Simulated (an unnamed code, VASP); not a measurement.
One calculation of GaN, two programs

```
Ga N
1.0
     3.20657    0.00000    0.00000
    -1.60329    2.77697    0.00000
     0.00000    0.00000   17.50000
Ga N
2 2
Direct
  0.33333 0.66667 0.25714
  0.33333 0.00000 0.49143
  0.66667 0.33333 0.25714
  0.00000 0.33333 0.49143
```

Alike in both runs: task single point; functional PBE; dispersion D3(BJ); k mesh 9 × 9 × 1; occupations gaussian, width 0.05 eV; no spin polarisation.

```csv
,VASP,unnamed code
version,VASP 6.6.1,unnamed code
potentials or method,"VASP PAW PBE potentials, release 64 (Ga_d, N)","scalar-relativistic, plane waves, PAW"
plane-wave cutoff (eV),520,420
valence electrons in the cell,36,36
```

```tsv
	VASP	unnamed code	unnamed code less VASP
gap on the k mesh at the Fermi level (eV)	1.82	1.82	0.000
least direct gap on the mesh (eV)	2.18	2.16	-0.012
rms of the force components (eV/Å)	0.032	0.032	+0.0002
```

How long it took:

|  | VASP | unnamed code |
| --- | --- | --- |
| wall time | not given | 13 s |
| run on | 1 core | 1 thread |
| processor | Intel Xeon 8259CL | Arm Neoverse V2 |
| launch command | `mpirun -np 1 vasp_std > vasp.out` | `dft run input.yaml --threads 1 --pin off --max-ram 3072MiB --backend cpu --events-out ev --progress --plain --runs-dir out` |

Each time is that of a single run on a shared host, so it is rough. A time includes anything else that the run computed. The unnamed code was a development build.
